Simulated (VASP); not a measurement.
# Zn4O7 (a cell with a defect) in VASP: further runs

The runs below take Zn4O7 (a cell with a defect) through single point, with PBE.

Program: VASP 6.6.1. These are calculated values, not measurements. Logs are shortened: lines on timing, memory, paths and dates and some standing lists are left out, and cuts for length are marked.

## Step 1: The cell of the first run

The cell holds a defect, 11 atoms: a = 4.949 Å, b = 4.949 Å, c = 4.949 Å, α = 90.00°, β = 90.00°, γ = 90.00°.

## Step 2: Single point, PBE

INCAR reads:

```
ALGO = Normal
EDIFF = 1E-6
ENCUT = 520
GGA = PE
GGA_COMPAT = False
ISIF = 2
ISMEAR = 0
LASPH = True
LCHARG = True
LELF = True
LREAL = False
LVHAR = True
LWAVE = False
NBANDS = 56
NELM = 120
PREC = Accurate
SIGMA = 0.05
```

KPOINTS reads:

```
k-points
0
Gamma
  4 4 4
```

POSCAR reads:

```
Zn4O7
1.0
    4.9489338490      0.0000000000      0.0000000000
    0.0000000000      4.9489338490      0.0000000000
    0.0000000000      0.0000000000      4.9489338490
Zn O
4 7
Direct
    0.0000000000      0.5000000000      0.5000000000
    0.5000000000      0.5000000000      0.0000000000
    0.5000000000      0.0000000000      0.5000000000
    0.0000000000      0.0000000000      0.0000000000
    0.0871646303      0.9128353697      0.4128353697
    0.9128353697      0.4128353697      0.0871646303
    0.5871646303      0.5871646303      0.5871646303
    0.4128353697      0.4128353697      0.4128353697
    0.0871646303      0.5871646303      0.9128353697
    0.9128353697      0.0871646303      0.5871646303
    0.5883327455      0.8807326909      0.1192673091
```

Potentials or basis: VASP PAW PBE potentials, release 64 (Zn, O).

Run with:

```bash
$ cat potpaw_PBE.64/Zn/POTCAR potpaw_PBE.64/O/POTCAR > POTCAR
$ mpirun -np 1 vasp_std > vasp.out
```

OUTCAR:

```text
EDIFF = 1E-6
   ENCUT = 520
   GGA = PE
   ISIF = 2
   ISMEAR = 0
   LASPH = True
   LREAL = False
   NELM = 120
   PREC = Accurate

 ion  position               nearest neighbor table
   1  0.000  0.500  0.500-   5 2.13   6 2.13   7 2.13   8 2.13   9 2.13  10 2.13
   2  0.500  0.500  0.000-  11 2.02   7 2.13   8 2.13   9 2.13   6 2.13
   3  0.500  0.000  0.500-  11 2.02   7 2.13   8 2.13  10 2.13   5 2.13
   4  0.000  0.000  0.000-   5 2.13   6 2.13   9 2.13  10 2.13  11 2.20
   5  0.087  0.913  0.413-  10 1.49   3 2.13   4 2.13   1 2.13
   6  0.913  0.413  0.087-   9 1.49   2 2.13   4 2.13   1 2.13
   7  0.587  0.587  0.587-   8 1.49   2 2.13   3 2.13   1 2.13
   8  0.413  0.413  0.413-   7 1.49   2 2.13   3 2.13   1 2.13
   9  0.087  0.587  0.913-   6 1.49   2 2.13   4 2.13   1 2.13
  10  0.913  0.087  0.587-   5 1.49   3 2.13   4 2.13   1 2.13
  11  0.588  0.881  0.119-   2 2.02   3 2.02   4 2.20

  LATTYP: Found a simple cubic cell.
 ALAT       =     4.9489338490

  Lattice vectors:

 A1 = (   4.9489338490,   0.0000000000,   0.0000000000)
 A2 = (   0.0000000000,   4.9489338490,   0.0000000000)
 A3 = (   0.0000000000,   0.0000000000,   4.9489338490)

Analysis of symmetry for initial positions (statically):
=====================================================================
 Subroutine PRICEL returns:
 Original cell was already a primitive cell.

 Routine SETGRP: Setting up the symmetry group for a
 simple cubic supercell.

 Subroutine GETGRP returns: Found  1 space group operations
 (whereof  1 operations were pure point group operations)
 out of a pool of 48 trial point group operations.

The static configuration has the point symmetry C_1 .

Analysis of symmetry for dynamics (positions and initial velocities):
=====================================================================
 Subroutine PRICEL returns:
 Original cell was already a primitive cell.

 Routine SETGRP: Setting up the symmetry group for a
 simple cubic supercell.

 Subroutine GETGRP returns: Found  1 space group operations
 (whereof  1 operations were pure point group operations)
 out of a pool of 48 trial point group operations.

The dynamic configuration has the point symmetry C_1 .

 Subroutine INISYM returns: Found  1 space group operations
 (whereof  1 operations are pure point group operations),
 and found     1 'primitive' translations

----------------------------------------------------------------------------------------

                                     Primitive cell

  volume of cell :     121.2090

  direct lattice vectors                    reciprocal lattice vectors
     4.948933849  0.000000000  0.000000000     0.202063723  0.000000000  0.000000000
     0.000000000  4.948933849  0.000000000     0.000000000  0.202063723  0.000000000
     0.000000000  0.000000000  4.948933849     0.000000000  0.000000000  0.202063723

  length of vectors
     4.948933849  4.948933849  4.948933849     0.202063723  0.202063723  0.202063723

  position of ions in fractional coordinates (direct lattice)
     0.000000000  0.500000000  0.500000000
     0.500000000  0.500000000  0.000000000
     0.500000000  0.000000000  0.500000000
     0.000000000  0.000000000  0.000000000
     0.087164630  0.912835370  0.412835370
     0.912835370  0.412835370  0.087164630
     0.587164630  0.587164630  0.587164630
     0.412835370  0.412835370  0.412835370
     0.087164630  0.587164630  0.912835370
     0.912835370  0.087164630  0.587164630
     0.588332745  0.880732691  0.119267309

  ion indices of the primitive-cell ions
   primitive index   ion index
                 1           1
                 2           2
                 3           3
                 4           4
                 5           5
                 6           6
                 7           7
                 8           8
                 9           9
                10          10
                11          11

----------------------------------------------------------------------------------------

 KPOINTS: k-points

Automatic generation of k-mesh.
 Grid dimensions read from file:
 generate k-points for:    4    4    4

 Generating k-lattice:

  Cartesian coordinates                     Fractional coordinates (reciprocal lattice)
     0.050515931  0.000000000  0.000000000     0.250000000  0.000000000  0.000000000
     0.000000000  0.050515931  0.000000000     0.000000000  0.250000000  0.000000000
     0.000000000  0.000000000  0.050515931     0.000000000  0.000000000  0.250000000

  Length of vectors
     0.050515931  0.050515931  0.050515931

  Shift w.r.t. Gamma in fractional coordinates (k-lattice)
     0.000000000  0.000000000  0.000000000

 Subroutine IBZKPT returns following result:
 ===========================================

 Found     36 irreducible k-points:

 Following reciprocal coordinates:
            Coordinates               Weight
  0.000000  0.000000  0.000000      1.000000
  0.250000  0.000000  0.000000      2.000000
  0.000000  0.250000  0.000000      2.000000
  0.000000  0.000000  0.250000      2.000000
  0.500000  0.000000  0.000000      1.000000
  0.000000  0.500000  0.000000      1.000000
[... 16 lines left out ...]
  0.250000  0.250000  0.250000      2.000000
 -0.250000  0.250000  0.250000      2.000000
 [... further k-points ...]
   k-points           NKPTS =     36   k-points in BZ     NKDIM =     36   number of bands    NBANDS=     56
   number of dos      NEDOS =    301   number of ions     NIONS =     11
   total plane-waves  NPLWV =  64000
   dimension x,y,z NGX =    40 NGY =   40 NGZ =   40
   dimension x,y,z NGXF=    80 NGYF=   80 NGZF=   80
   ions per type =               4   7
   NGX,Y,Z   is equivalent  to a cutoff of  13.44, 13.44, 13.44 a.u.
   NGXF,Y,Z  is equivalent  to a cutoff of  26.87, 26.87, 26.87 a.u.
 SYSTEM =  unknown system
   PREC   = accura    normal or accurate (medium, high low for compatibility)
   ISTART =      0    job   : 0-new  1-cont  2-samecut
   ICHARG =      2    charge: 1-file 2-atom 10-const
   ISPIN  =      1    spin polarized calculation?
   LNONCOLLINEAR =      F non collinear calculations
   LSORBIT =      F    spin-orbit coupling
   LASPH  =      T    aspherical Exc in radial PAW
   ENCUT  =  520.0 eV  38.22 Ry    6.18 a.u.   9.20  9.20  9.20*2*pi/ulx,y,z
   NELM   =    120;   NELMIN=  2; NELMDL= -5     # of ELM steps
   EDIFF  = 0.1E-05   stopping-criterion for ELM
   LREAL  =      F    real-space projection
   EDIFFG = 0.1E-04   stopping-criterion for IOM
   NSW    =      0    number of steps for IOM
   IBRION =     -1    ionic relax: 0-MD 1-quasi-New 2-CG
   NFREE  =      0    steps in history (QN), initial steepest desc. (CG)
   ISIF   =      2    stress and relaxation
   ISYM   =      2    0-nonsym 1-usesym 2-fastsym
   POTIM  = 0.5000    time-step for ionic-motion
   TEBEG  =    0.0;   TEEND  =   0.0 temperature during run
   PSTRESS=    0.0 pullay stress
   NELECT =      90.0000    total number of electrons
   NUPDOWN=      -1.0000    fix difference up-down
   EMIN   =  10.00;   EMAX   =-10.00  energy-range for DOS
   EFERMI =   0.00;   METHOD = LEGACY
   ISMEAR =     0;   SIGMA  =   0.05  broadening in eV -4-tet -1-fermi 0-gaus
   EFERMI_NEDOS =   21; number of points for ismear=-14 and -15
   IALGO  =     38    algorithm
   IMIX   =      4    mixing-type and parameters
     AMIX     =   0.40;   BMIX     =  1.00
     AMIX_MAG =   1.60;   BMIX_MAG =  1.00
  volume/ion in A,a.u.               =      11.02        74.36
  Fermi-wavevector in a.u.,A,eV,Ry     =   1.482441  2.801407 29.900580  2.197631
  Thomas-Fermi vector in A             =   2.596226
   LORBIT       =      0    0 simple, 1 ext, 2 COOP (PROOUT), +10 PAW based schemes
   GGA     = PE    functional components
   LHFCALC =     F    Hartree Fock is set to
   AEXX    =    0.0000 exact exchange contribution
   IVDW    =     0    specifies the selected vdW correction
   LEPSILON=     F    determine dielectric tensor
   LRPA    =     F    only Hartree local field effects (RPA)
 non-spin polarized calculation
 Gauss-broadening in eV      SIGMA  =   0.05
  energy-cutoff  :      520.00
  volume of cell :      121.21
 maximum number of plane-waves:      3294
 NGX is ok and might be reduce to    40
   NGX = 19   NGY = 19   NGZ = 19

 number of electron      89.9999993 magnetization

 Free energy of the ion-electron system (eV)
  ---------------------------------------------------
  ext. energy  EPLUGINS =         0.00000000
  ---------------------------------------------------
  free energy    TOTEN  =       -46.62448783 eV

  energy without entropy =      -46.62448783  energy(sigma->0) =      -46.62448783

 E-fermi :   2.2509     XC(G=0): -10.9992

 val. band max:        1.9540997868   @ k =   0.0000   0.0000   0.5000
 cond. band min:       3.2309868574   @ k =   0.0000   0.0000   0.0000
 fundamental gap:      1.2768870706
 Fermi energy:         2.2508521228

 k-point     1 :       0.0000    0.0000    0.0000
  band No.  band energies     occupation
      1     -20.0414      2.00000
      2     -19.5303      2.00000
      3     -19.4936      2.00000
      4     -13.9738      2.00000
      5     -13.8723      2.00000
      6     -13.8422      2.00000
[... 48 lines left out ...]
     55      11.6506      0.00000
     56      12.7353      0.00000

 k-point     2 :       0.2500    0.0000    0.0000
  band No.  band energies     occupation
      1     -19.9698      2.00000
      2     -19.5509      2.00000
      3     -19.5176      2.00000
      4     -14.0727      2.00000
      5     -13.8406      2.00000
      6     -13.7976      2.00000
[... 48 lines left out ...]
     55      11.4960      0.00000
     56      12.0130      0.00000
[... 1237 lines left out ...]
     55      11.2885      0.00000
     56      11.4008      0.00000

 k-point    24 :      -0.2500    0.2500    0.2500
  band No.  band energies     occupation
      1     -19.8395      2.00000
      2     -19.5849      2.00000
      3     -19.5482      2.00000
      4     -14.1182      2.00000
      5     -13.9290      2.00000
      6     -13.8015      2.00000
[... 48 lines left out ...]
     55      11.1667      0.00000
     56      11.7744      0.00000

 [... further k-points ...]

------------------------ aborting loop because EDIFF is reached ----------------------------------------

  FORCE on cell =-STRESS in cart. coord.  units (eV):
  Direction    XX          YY          ZZ          XY          YZ          ZX
  --------------------------------------------------------------------------------------
  -------------------------------------------------------------------------------------
  Total       -2.2926871     -1.7322397     -1.6739192      0.5692050      0.6058159     -0.6374824
  in kB      -30.3054285    -22.8972655    -22.1263673      7.5239233      8.0078565     -8.4264336
  external PRESSURE =     -25.1096871 kB  Pullay stress =       0.0000000 kB

 VOLUME and BASIS-vectors are now :
 -----------------------------------------------------------------------------
  energy-cutoff  :      520.00
  volume of cell :      121.21
      direct lattice vectors                 reciprocal lattice vectors
     4.948933849  0.000000000  0.000000000     0.202063723  0.000000000  0.000000000
     0.000000000  4.948933849  0.000000000     0.000000000  0.202063723  0.000000000
     0.000000000  0.000000000  4.948933849     0.000000000  0.000000000  0.202063723

 POSITION                                       TOTAL-FORCE (eV/Angst)
 -----------------------------------------------------------------------------------
      0.00000      2.47447      2.47447        -0.128774      0.158300     -0.143640
      2.47447      2.47447      0.00000         0.389322      1.232328      0.439897
      2.47447      0.00000      2.47447         0.359834     -0.456645     -1.223008
      0.00000      0.00000      0.00000        -1.397081     -0.562661      0.595299
      0.43137      4.51756      2.04309         0.456910      0.134906      0.177947
      4.51756      2.04309      0.43137         0.167190     -0.708043     -0.122338
      2.90584      2.90584      2.90584        -0.090406     -0.299851      0.705827
      2.04309      2.04309      2.04309        -0.190522     -0.685698      0.217240
      0.43137      2.90584      4.51756         0.439874     -0.124221     -0.192865
      4.51756      0.43137      2.90584         0.021340      0.172275      0.690926
      2.91162      4.35869      0.59025        -0.027688      1.139310     -1.145285
 -----------------------------------------------------------------------------------
    total drift:                                0.000030     -0.000065      0.000071

  FREE ENERGIE OF THE ION-ELECTRON SYSTEM (eV)
  ---------------------------------------------------
  free  energy   TOTEN  =       -46.6244878289 eV

  energy  without entropy=      -46.6244878289  energy(sigma->0) =      -46.62448783
```

It took 8.5 min on 1 thread of Oxide Virtual Turin-like, shared host; peak memory 0.3 GiB.

Results:

```
Free energy            : -46.6245 eV
Pressure               : -2.5 GPa
Largest force          : 1.620 eV/Å
Band gap on the k mesh : 1.28 eV
```

Forces on the atoms (eV/Å):
```
Zn  -0.129  0.158 -0.144
Zn   0.389  1.232  0.440
Zn   0.360 -0.457 -1.223
Zn  -1.397 -0.563  0.595
O    0.457  0.135  0.178
O    0.167 -0.708 -0.122
O   -0.090 -0.300  0.706
O   -0.191 -0.686  0.217
O    0.440 -0.124 -0.193
O    0.021  0.172  0.691
O   -0.028  1.139 -1.145
```

Stress tensor (GPa, compression positive):
```
-3.03  0.75 -0.84
 0.75 -2.29  0.80
-0.84  0.80 -2.21
```

Caveat: the cell differs from its parent crystal (atoms taken out, atom 11 moved -0.125 of the way to it and -0.125 Å across, host rigid).

(Continued in part 2 of 2.)
